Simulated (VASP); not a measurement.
## GaAs: single point with PBE+D3(BJ)

GaAs, a slab with vacuum:

```
CELL_PARAMETERS angstrom
3.83700 0.00000 0.00000
-1.91850 3.32294 0.00000
0.00000 0.00000 28.00000
ATOMIC_POSITIONS crystal
Ga 0.33333 0.66667 0.50766
As 0.66667 0.33333 0.49234
```

```json
{"Program": "VASP 6.6.1", "Task": "single point", "Functional": "PBE", "Dispersion": "D3(BJ)", "Potentials or basis": "VASP PAW PBE potentials, release 64 (Ga_d, As)", "Cutoff": "400 eV", "k mesh": "9 × 9 × 1", "Occupations": "gaussian, width 0.02 eV", "Spin": "no spin polarisation"}
```

* Largest force: 0.675 eV/Å
* Band gap on the k mesh: 1.95 eV (least direct gap 2.02 eV)
* Dispersion energy per atom: -0.148 eV

Forces in eV/Å, atoms in the order of the input:
```
Ga   0.000  0.000  0.675
As   0.000  0.000 -0.675
```

Levels at points of the mesh, in eV from the valence-band top:
```tsv
k point	band 5	band 6	band 7	band 8	band 9	band 10	band 11	band 12	band 13	band 14
(0.00, 0.00, 0.00)	-14.51	-11.87	-2.65	-0.16	-0.16	1.95	3.64	4.87	5.09	5.28
```

It took 110 s on 1 thread of Intel(R) Xeon(R) Processor (Emerald Rapids) (shared host), peak memory 0.39 GiB.
